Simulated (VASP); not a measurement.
# W (Im-3m) in VASP: further runs

The runs below take W through single point, with PBE.

Program: VASP 6.6.1. These are calculated values, not measurements. Logs are shortened: lines on timing, memory, paths and dates and some standing lists are left out, and cuts for length are marked.

## (1) The cell of the first run

The structure is cubic, space group Im-3m (No. 229). Conventional cell: a = 3.201 Å, b = 3.201 Å, c = 3.201 Å, α = 90.00°, β = 90.00°, γ = 90.00°. Within 3.7 Å of W (site symmetry m-3m) lie 14 W at 2.77 to 3.20 Å.

## (2) Single point, PBE

Input file INCAR:

```
  ALGO = Normal
  EDIFF = 1E-6
  ENCUT = 500
  GGA = PE
  GGA_COMPAT = F
  ISIF = 2
  ISMEAR = 0
  LASPH = T
  LCHARG = F
  LREAL = F
  LWAVE = F
  NBANDS = 13
  NELM = 120
  PREC = Accurate
  SIGMA = 0.1
```

Input file KPOINTS:

```
k-points
0
Gamma
  8 8 8
```

Input file POSCAR:

```
W
1.0
   -1.6007500000      1.6007500000      1.6007500000
    1.6007500000     -1.6007500000      1.6007500000
    1.6007500000      1.6007500000     -1.6007500000
W
1
Direct
    0.0000000000      0.0000000000      0.0000000000
```

Potentials or basis: VASP PAW PBE potentials, release 64 (W_sv).

On the command line:

```
> cat potpaw_PBE.64/W_sv/POTCAR > POTCAR
> mpirun -np 1 vasp_std > vasp.out
```

OUTCAR:

```text
EDIFF = 1E-6
   ENCUT = 500
   GGA = PE
   ISIF = 2
   ISMEAR = 0
   LASPH = T
   LREAL = F
   NELM = 120
   PREC = Accurate

 ion  position               nearest neighbor table
   1  0.000  0.000  0.000-

  LATTYP: Found a body centered cubic cell.
 ALAT       =     3.2015000000

  Lattice vectors:

 A1 = (  -1.6007500000,   1.6007500000,   1.6007500000)
 A2 = (   1.6007500000,  -1.6007500000,   1.6007500000)
 A3 = (   1.6007500000,   1.6007500000,  -1.6007500000)

Analysis of symmetry for initial positions (statically):
=====================================================================
 Subroutine PRICEL returns:
 Original cell was already a primitive cell.

 Routine SETGRP: Setting up the symmetry group for a
 body centered cubic supercell.

 Subroutine GETGRP returns: Found 48 space group operations
 (whereof 48 operations were pure point group operations)
 out of a pool of 48 trial point group operations.

The static configuration has the point symmetry O_h .

Analysis of symmetry for dynamics (positions and initial velocities):
=====================================================================
 Subroutine PRICEL returns:
 Original cell was already a primitive cell.

 Routine SETGRP: Setting up the symmetry group for a
 body centered cubic supercell.

 Subroutine GETGRP returns: Found 48 space group operations
 (whereof 48 operations were pure point group operations)
 out of a pool of 48 trial point group operations.

The dynamic configuration has the point symmetry O_h .

 Subroutine INISYM returns: Found 48 space group operations
 (whereof 48 operations are pure point group operations),
 and found     1 'primitive' translations

----------------------------------------------------------------------------------------

                                     Primitive cell

  volume of cell :      16.4071

  direct lattice vectors                    reciprocal lattice vectors
    -1.600750000  1.600750000  1.600750000     0.000000000  0.312353584  0.312353584
     1.600750000 -1.600750000  1.600750000     0.312353584  0.000000000  0.312353584
     1.600750000  1.600750000 -1.600750000     0.312353584  0.312353584  0.000000000

  length of vectors
     2.772580330  2.772580330  2.772580330     0.441734675  0.441734675  0.441734675

  position of ions in fractional coordinates (direct lattice)
     0.000000000  0.000000000  0.000000000

  ion indices of the primitive-cell ions
   primitive index   ion index
                 1           1

----------------------------------------------------------------------------------------
[... 76 lines left out ...]
   ISIF   =      2    stress and relaxation
   ISYM   =      2    0-nonsym 1-usesym 2-fastsym
   POTIM  = 0.5000    time-step for ionic-motion
   TEBEG  =    0.0;   TEEND  =   0.0 temperature during run
   PSTRESS=    0.0 pullay stress
   NELECT =      14.0000    total number of electrons
   NUPDOWN=      -1.0000    fix difference up-down
   EMIN   =  10.00;   EMAX   =-10.00  energy-range for DOS
   EFERMI =   0.00;   METHOD = LEGACY
   ISMEAR =     0;   SIGMA  =   0.10  broadening in eV -4-tet -1-fermi 0-gaus
   EFERMI_NEDOS =   21; number of points for ismear=-14 and -15
   IALGO  =     38    algorithm
   IMIX   =      4    mixing-type and parameters
     AMIX     =   0.40;   BMIX     =  1.00
     AMIX_MAG =   1.60;   BMIX_MAG =  1.00
  volume/ion in A,a.u.               =      16.41       110.72
  Fermi-wavevector in a.u.,A,eV,Ry     =   1.552771  2.934311 32.804965  2.411097
  Thomas-Fermi vector in A             =   2.657098
   LORBIT       =      0    0 simple, 1 ext, 2 COOP (PROOUT), +10 PAW based schemes
   GGA     = PE    functional components
   LHFCALC =     F    Hartree Fock is set to
   AEXX    =    0.0000 exact exchange contribution
   IVDW    =     0    specifies the selected vdW correction
   LEPSILON=     F    determine dielectric tensor
   LRPA    =     F    only Hartree local field effects (RPA)
 non-spin polarized calculation
 Gauss-broadening in eV      SIGMA  =   0.10
  energy-cutoff  :      500.00
  volume of cell :       16.41
 maximum number of plane-waves:       429
   NGX = 11   NGY = 11   NGZ = 11

 number of electron      13.9999997 magnetization

 Free energy of the ion-electron system (eV)
  ---------------------------------------------------
  ext. energy  EPLUGINS =         0.00000000
  ---------------------------------------------------
  free energy    TOTEN  =       -12.95311788 eV

  energy without entropy =      -12.95311607  energy(sigma->0) =      -12.95311698

 E-fermi :  10.7535     XC(G=0): -13.4460

 val. band max:       10.4729986033   @ k =   0.1250   0.0000   0.0000
 cond. band min:      11.0378257019   @ k =  -0.2500   0.2500   0.1250
 fundamental gap:      0.5648270986
 Fermi energy:        10.7534929979

 k-point     1 :       0.0000    0.0000    0.0000
  band No.  band energies     occupation
      1     -63.2741      2.00000
      2     -26.8842      2.00000
      3     -26.8842      2.00000
      4     -26.8841      2.00000
      5       1.5063      2.00000
      6       9.7825      2.00000
      7       9.7825      2.00000
      8       9.7825      2.00000
      9      13.1333      0.00000
     10      13.1333      0.00000
     11      25.3881      0.00000
     12      25.3881      0.00000
     13      25.3881      0.00000
[... 354 lines left out ...]
  band No.  band energies     occupation
      1     -63.1308      2.00000
      2     -27.7430      2.00000
      3     -27.4233      2.00000
      4     -27.3146      2.00000
      5       6.5507      2.00000
      6       7.2988      2.00000
      7      10.4510      1.99998
      8      11.2129      0.00000
      9      14.5196      0.00000
     10      15.1214      0.00000
     11      24.1657      0.00000
     12      26.6010      0.00000
     13      27.8210      0.00000

 [... further k-points ...]
[... 5 lines left out ...]
  --------------------------------------------------------------------------------------
  -------------------------------------------------------------------------------------
  Total       -0.4336137     -0.4336137     -0.4336137      0.0000000      0.0000000     -0.0000000
  in kB      -42.3431408    -42.3431408    -42.3431408      0.0000000      0.0000000     -0.0000000
  external PRESSURE =     -42.3431408 kB  Pullay stress =       0.0000000 kB

 VOLUME and BASIS-vectors are now :
 -----------------------------------------------------------------------------
  energy-cutoff  :      500.00
  volume of cell :       16.41
      direct lattice vectors                 reciprocal lattice vectors
    -1.600750000  1.600750000  1.600750000     0.000000000  0.312353584  0.312353584
     1.600750000 -1.600750000  1.600750000     0.312353584  0.000000000  0.312353584
     1.600750000  1.600750000 -1.600750000     0.312353584  0.312353584  0.000000000

 POSITION                                       TOTAL-FORCE (eV/Angst)
 -----------------------------------------------------------------------------------
      0.00000      0.00000      0.00000         0.000000      0.000000     -0.000000
 -----------------------------------------------------------------------------------
    total drift:                                0.000000      0.000000      0.000000

  FREE ENERGIE OF THE ION-ELECTRON SYSTEM (eV)
  ---------------------------------------------------
  free  energy   TOTEN  =       -12.9531178841 eV

  energy  without entropy=      -12.9531160698  energy(sigma->0) =      -12.95311698
```

OSZICAR:

```text
N       E                     dE             d eps       ncg     rms          rms(c)
DAV:   1     0.847355239936E+02    0.84736E+02   -0.72376E+03   762   0.118E+03
DAV:   2    -0.119150941580E+02   -0.96651E+02   -0.92874E+02   829   0.312E+02
DAV:   3    -0.135791467439E+02   -0.16641E+01   -0.16593E+01   819   0.399E+01
DAV:   4    -0.135868297433E+02   -0.76830E-02   -0.76829E-02   824   0.291E+00
DAV:   5    -0.135868927703E+02   -0.63027E-04   -0.63027E-04   834   0.253E-01    0.196E+01
DAV:   6    -0.130869218910E+02    0.49997E+00   -0.43053E-01   774   0.870E+00    0.766E+00
DAV:   7    -0.129573692116E+02    0.12955E+00   -0.22203E-01   824   0.594E+00    0.731E-01
DAV:   8    -0.129531109004E+02    0.42583E-02   -0.40527E-03   769   0.805E-01    0.873E-02
DAV:   9    -0.129531241328E+02   -0.13232E-04   -0.70704E-05   834   0.101E-01    0.548E-02
DAV:  10    -0.129531171775E+02    0.69553E-05   -0.12864E-05   829   0.500E-02    0.103E-02
DAV:  11    -0.129531178841E+02   -0.70660E-06   -0.23597E-07   517   0.563E-03
   1 F= -.12953118E+02 E0= -.12953117E+02  d E =-.181429E-05
```

Wall time 8.7 s (1 thread of Intel Xeon 8259CL, shared host); peak memory 0.12 GiB.

What came out:

```yaml
Free_energy: -12.9531 eV
Pressure: -4.2 GPa
Band_gap_on_the_k_mesh: zero (bands 7 and 8 overlap by 6.09 eV)
```

Caveat: the cell stands under tension; spin-orbit coupling is left out, which moves the levels of the heavy elements.

## (3) Single point, PBE

This run uses another cell than the first one, of 16.12 Å³/atom.

Input file INCAR:

```
PREC     = Accurate       # precision mode
ENCUT    = 500            # plane-wave cutoff, eV
EDIFF    = 1E-6           # SCF threshold, eV
ISMEAR   = 0              # smearing method
SIGMA    = 0.1            # smearing width, eV
LREAL    = F              # projectors in reciprocal space
LASPH    = T              # aspherical terms in the spheres
NELM     = 120            # most SCF steps
ALGO     = Normal         # electronic algorithm
ISIF     = 2              # what is computed and relaxed
LWAVE    = F              # write WAVECAR
LCHARG   = T              # write CHGCAR
GGA      = PE             # functional
LELF     = T              # ELF
LVHAR    = T            
NBANDS   = 13             # bands
GGA_COMPAT= F
```

Input file KPOINTS:

```
Automatic mesh
0
Gamma
  16 16 16
```

Input file POSCAR:

```
W
1.0
   -1.5914677042      1.5914677042      1.5914677042
    1.5914677042     -1.5914677042      1.5914677042
    1.5914677042      1.5914677042     -1.5914677042
W
1
Direct
    0.0000000000      0.0000000000      0.0000000000
```

Potentials or basis: VASP PAW PBE potentials, release 64 (W_sv).

On the command line:

```
> cat potpaw_PBE.64/W_sv/POTCAR > POTCAR
> mpirun -np 1 vasp_std > vasp.out
```

OUTCAR:

```text
PREC = Accurate
   ENCUT = 500
   EDIFF = 1E-6
   ISMEAR = 0
   LREAL = F
   LASPH = T
   NELM = 120
   ISIF = 2
   GGA = PE

 ion  position               nearest neighbor table
   1  0.000  0.000  0.000-

  LATTYP: Found a body centered cubic cell.
 ALAT       =     3.1829354084

  Lattice vectors:

 A1 = (  -1.5914677042,   1.5914677042,   1.5914677042)
 A2 = (   1.5914677042,  -1.5914677042,   1.5914677042)
 A3 = (   1.5914677042,   1.5914677042,  -1.5914677042)

Analysis of symmetry for initial positions (statically):
[... 552 lines left out ...]
      5       5.9124      2.00000
      6       8.1333      2.00000
      7       8.9098      2.00000
      8      12.7456      0.00000
      9      14.2419      0.00000
     10      16.3874      0.00000
     11      23.4725      0.00000
     12      26.2529      0.00000
     13      28.1203      0.00000

 [... further k-points ...]
[... 5 lines left out ...]
  --------------------------------------------------------------------------------------
  -------------------------------------------------------------------------------------
  Total        0.0448366      0.0448366      0.0448366      0.0000000      0.0000000      0.0000000
  in kB        4.4554364      4.4554364      4.4554364      0.0000000      0.0000000      0.0000000
  external PRESSURE =       4.4554364 kB  Pullay stress =       0.0000000 kB

 VOLUME and BASIS-vectors are now :
 -----------------------------------------------------------------------------
  energy-cutoff  :      500.00
  volume of cell :       16.12
      direct lattice vectors                 reciprocal lattice vectors
    -1.591467704  1.591467704  1.591467704     0.000000000  0.314175398  0.314175398
     1.591467704 -1.591467704  1.591467704     0.314175398  0.000000000  0.314175398
     1.591467704  1.591467704 -1.591467704     0.314175398  0.314175398  0.000000000

 POSITION                                       TOTAL-FORCE (eV/Angst)
 -----------------------------------------------------------------------------------
      0.00000      0.00000      0.00000         0.000000     -0.000000      0.000000
 -----------------------------------------------------------------------------------
    total drift:                                0.000000     -0.000000      0.000000

  FREE ENERGIE OF THE ION-ELECTRON SYSTEM (eV)
  ---------------------------------------------------
  free  energy   TOTEN  =       -12.9581886902 eV

  energy  without entropy=      -12.9548578348  energy(sigma->0) =      -12.95652326
```

OSZICAR:

```text
N       E                     dE             d eps       ncg     rms          rms(c)
DAV:   1     0.827020065510E+02    0.82702E+02   -0.71717E+03  3791   0.119E+03
DAV:   2    -0.119734388190E+02   -0.94675E+02   -0.90951E+02  4310   0.312E+02
DAV:   3    -0.135874284570E+02   -0.16140E+01   -0.16104E+01  4040   0.395E+01
DAV:   4    -0.135938858303E+02   -0.64574E-02   -0.64572E-02  4220   0.277E+00
DAV:   5    -0.135939409895E+02   -0.55159E-04   -0.55160E-04  4115   0.240E-01    0.203E+01
DAV:   6    -0.130919258352E+02    0.50202E+00   -0.42411E-01  3930   0.870E+00    0.800E+00
DAV:   7    -0.129619456693E+02    0.12998E+00   -0.22320E-01  4145   0.600E+00    0.699E-01
DAV:   8    -0.129583550218E+02    0.35906E-02   -0.48021E-03  3820   0.914E-01    0.141E-01
DAV:   9    -0.129581941042E+02    0.16092E-03   -0.19247E-04  4300   0.174E-01    0.373E-02
DAV:  10    -0.129581881696E+02    0.59346E-05   -0.16850E-05  3980   0.558E-02    0.170E-03
DAV:  11    -0.129581886902E+02   -0.52065E-06   -0.41311E-07  2775   0.853E-03
   1 F= -.12958189E+02 E0= -.12956523E+02  d E =-.333086E-02
```

stdout:

```text
POSCAR found type information on POSCAR W
 POSCAR found :  1 types and       1 ions
 scaLAPACK will be used
 LDA part: xc-table for (Slater+PW92), standard interpolation
 POSCAR, INCAR and KPOINTS ok, starting setup
 FFT: planning ... GRIDC
 FFT: planning ... GRID_SOFT
 FFT: planning ... GRID
 WAVECAR not read
 entering main loop
```

Wall time 35 s (1 thread of Intel Xeon 8259CL, shared host); peak memory 0.14 GiB.

What came out:

```yaml
Free_energy: -12.9582 eV
Pressure: 0.4 GPa
Band_gap_on_the_k_mesh: zero (bands 7 and 8 overlap by 6.25 eV)
```

Levels at points of the mesh, in eV from the Fermi level:
| k point | band 3 | band 4 | band 5 | band 6 | band 7 | band 8 | band 9 | band 10 | band 11 | band 12 |
| --- | --- | --- | --- | --- | --- | --- | --- | --- | --- | --- |
| (0.00, 0.00, 0.00) | -37.83 | -37.83 | -9.58 | -1.24 | -1.24 | -1.24 | 2.19 | 2.19 | 14.44 | 14.44 |
| (0.50, 0.00, 0.00) | -38.22 | -37.83 | -6.20 | -3.52 | 0.58 | 2.07 | 3.03 | 5.96 | 10.77 | 11.40 |
| (0.50, 0.50, 0.50) | -38.68 | -38.68 | -5.74 | -5.74 | 5.01 | 5.01 | 5.01 | 8.07 | 8.07 | 8.07 |

Caveat: spin-orbit coupling is left out, which moves the levels of the heavy elements.

## (4) Single point, PBE

This run uses another cell than the first one, of 16.13 Å³/atom.

Input file INCAR:

```
PREC = Accurate
ENCUT = 500
EDIFF = 1E-6
ISMEAR = -1
SIGMA = 0.15
LREAL = False
LASPH = True
NELM = 120
ALGO = Normal
ISIF = 2
LWAVE = False
LCHARG = True
GGA = PE
LELF = True
LVHAR = True
NBANDS = 13
GGA_COMPAT = False
```

KPOINTS is that of step 3.

Input file POSCAR:

```
W
1.0
   -1.5918227067      1.5918227067      1.5918227067
    1.5918227067     -1.5918227067      1.5918227067
    1.5918227067      1.5918227067     -1.5918227067
W
1
Direct
    0.0000000000      0.0000000000      0.0000000000
```

On the command line:

```
> cat potpaw_PBE.64/W_sv/POTCAR > POTCAR
> mpirun -np 1 vasp_std > vasp.out
```

Wall time 33 s (1 thread of Intel Xeon 8259CL, shared host); peak memory 0.15 GiB.

The run converged. Its results:

- Free energy: -12.9745 eV
- Pressure: 0.4 GPa
- Band gap on the k mesh: zero (bands 7 and 8 overlap by 6.24 eV)

Levels at points of the mesh, in eV from the Fermi level:
| k point | band 5 | band 6 | band 7 | band 8 | band 9 | band 10 |
| --- | --- | --- | --- | --- | --- | --- |
| (0.00, 0.00, 0.00) | -9.52 | -1.18 | -1.18 | -1.18 | 2.24 | 2.24 |
| (0.50, 0.00, 0.00) | -6.14 | -3.46 | 0.64 | 2.13 | 3.08 | 6.02 |
| (0.50, 0.50, 0.50) | -5.67 | -5.67 | 5.06 | 5.06 | 5.06 | 8.13 |

Caveat: spin-orbit coupling is left out, which moves the levels of the heavy elements.

## (5) The runs side by side

```tsv
cell	k mesh	smearing	gap on the mesh (eV)	pressure (GPa)
a = 2.773 Å, angles 109.5°, 1 atom	8 × 8 × 8	gaussian 0.1 eV	none	-4.2
a = 2.757 Å, angles 109.5°, 1 atom	16 × 16 × 16	gaussian 0.1 eV	none	0.4
a = 2.757 Å, angles 109.5°, 1 atom	16 × 16 × 16	fermi-dirac 0.15 eV	none	0.4
```

Alike in all rows: task single point; level PBE; potentials or basis VASP PAW PBE potentials, release 64 (W_sv); no spin polarisation; cutoff (eV) 500.

Caveats: spin-orbit coupling is left out, which moves the levels of the heavy elements; the cell stands under tension (at least some runs).

Absolute energies hang on the potentials; compare differences alone.

The gap in the log of VASP goes by the Fermi energy; the results here count the filled bands.